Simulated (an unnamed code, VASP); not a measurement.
**AgSnF3: VASP beside the unnamed code**

The input INCAR:

```
PREC = Accurate
ENCUT = 520
EDIFF = 1E-6
ISMEAR = 0
SIGMA = 0.1
LREAL = False
LASPH = True
NELM = 60
ALGO = Normal
ISIF = 2
LWAVE = False
LCHARG = True
GGA = PE
LELF = True
LVHAR = True
NBANDS = 57
```

KPOINTS

```
Automatic mesh
0
Gamma
  6 6 4
```

Contents of POSCAR:

```
AgSnF3
1.0
    5.7225933100      0.0000000000      0.0000000000
   -2.8612966500      4.9559111800      0.0000000000
    0.0000000000      0.0000000000      4.8069783800
Ag Sn F
2 2 6
Direct
    0.3333333300      0.6666666700      0.7500000000
    0.6666666700      0.3333333300      0.2500000000
    0.0000000000      0.0000000000      0.0000000000
    0.0000000000      0.0000000000      0.5000000000
    0.8333333300      0.6666666700      0.7500000000
    0.3333333300      0.1666666700      0.7500000000
    0.8333333300      0.1666666700      0.7500000000
    0.1666666700      0.3333333300      0.2500000000
    0.6666666700      0.8333333300      0.2500000000
    0.1666666700      0.8333333300      0.2500000000
```

Input for the unnamed code:

```yaml
crystal:
  lattice:
    - [5.72259331, 0.0, 0.0]
    - [-2.86129665, 4.95591118, 0.0]
    - [0.0, 0.0, 4.80697838]
  atoms:
    - { symbol: Ag, position: [0.33333333, 0.66666667, 0.75] }
    - { symbol: Ag, position: [0.66666667, 0.33333333, 0.25] }
    - { symbol: Sn, position: [0.0, 0.0, 0.0] }
    - { symbol: Sn, position: [0.0, 0.0, 0.5] }
    - { symbol: F, position: [0.83333333, 0.66666667, 0.75] }
    - { symbol: F, position: [0.33333333, 0.16666667, 0.75] }
    - { symbol: F, position: [0.83333333, 0.16666667, 0.75] }
    - { symbol: F, position: [0.16666667, 0.33333333, 0.25] }
    - { symbol: F, position: [0.66666667, 0.83333333, 0.25] }
    - { symbol: F, position: [0.16666667, 0.83333333, 0.25] }
basis:
  ecutwfc: 420
kpoints:
  mp_grid: { grid: [6, 6, 4] }
hamiltonian:
  xc: pbe
scf:
  occupations: { method: gaussian, width: 0.1 }
  lower_state_search: "off"
output:
  forces: true
  stress: true
  eigenvalues: true
```

Alike in both runs: task single point; functional PBE; k mesh 6 × 6 × 4; occupations gaussian, width 0.1 eV; no spin polarisation.

|  | VASP | unnamed code |
| --- | --- | --- |
| version | VASP 6.6.1 | unnamed code |
| potentials or method | VASP PAW PBE potentials, release 64 (Ag, Sn_d, F) | scalar-relativistic, plane waves, PAW |
| plane-wave cutoff (eV) | 520 | 420 |
| valence electrons in the cell | 92 | 108 |

VASP gave:

| Item | Value |
| --- | --- |
| gap on the k mesh at the Fermi level (eV) | none |
| rms of the force components (eV/Å) | 2.108 |

What did the unnamed code give for the same quantities?

gap on the k mesh at the Fermi level (eV): none; rms of the force components (eV/Å): 2.020.

Atom by atom the forces differ by 0.088 eV/Å (rms over components). A gap of «none» marks a metal or a gap that the smearing closes. With one functional, cell and mesh, what is left measures potentials, basis and numerics. VASP's potentials hold 92 valence electrons a cell and the unnamed code's 108, so a difference there can come from the potentials and not from the codes.

How long it took:

- unnamed code: 25 s of wall time on 1 thread of an AMD EPYC (Zen 3), started by `dft run input.yaml --threads 1 --pin off --max-ram 2560MiB --backend cpu --events-out ev --progress --plain --runs-dir out`.

Each time is that of a single run on a host shared with other jobs, which can slow it. A time includes anything else that the run computed. The unnamed code was a development build. These times show the scale of the cost.
